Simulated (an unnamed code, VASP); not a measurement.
# One calculation of InO2, two programs

```
In O
1.0
     3.61181    0.00000    0.00000
     0.00000    3.61181    0.00000
     0.00000    0.00000    3.72244
In O
1 2
Direct
  0.00000 0.00000 0.50000
  0.00000 0.50000 0.50000
  0.50000 0.00000 0.50000
```

Alike in both runs: task relaxation of cell and atoms; functional PBE; k mesh 6 × 6 × 6; occupations gaussian, width 0.1 eV; no spin polarisation.

```csv
,VASP,unnamed code
version,VASP 6.6.1,unnamed code
potentials or method,"VASP PAW PBE potentials, release 64 (In_d, O), cutoff 600 eV","scalar-relativistic, plane waves, PAW"
valence electrons in the cell,25,25
```

|  | VASP | unnamed code | unnamed code less VASP |
| --- | --- | --- | --- |
| gap on the k mesh at the Fermi level, each at its own relaxed structure (eV) | none | none | - |
| relaxed volume (Å³/atom) | 23.57 | 25.74 | +2.168 |
| relaxed cell length with the largest relative difference (Å) | 4.347 | 4.747 | +0.4000 |

A gap of «none» marks a metal or a gap that the smearing closes. One of these differences is far larger than is usual between the two programs; its cause wasn't traced.

Noted on VASP's run: the volume moved by over 15 %.

Time and hardware:

|  | VASP | unnamed code |
| --- | --- | --- |
| wall time | not given | 79 s |
| run on | 1 core | 1 thread |
| processor | Intel Xeon 6975P-C (Granite Rapids) | Intel Xeon at 2.5 GHz (Skylake/Cascade Lake) |
| launch command | `mpirun -np 1 vasp_std > vasp.out` | `dft run input.yaml --threads 1 --pin off --max-ram 2560MiB --backend cpu --events-out ev --progress --plain --runs-dir out` |

Each run was timed once on a shared host, so it is rough. The unnamed code's time covers its whole relaxation, of 15 steps. The unnamed code was a development build. These times show the scale of the cost.
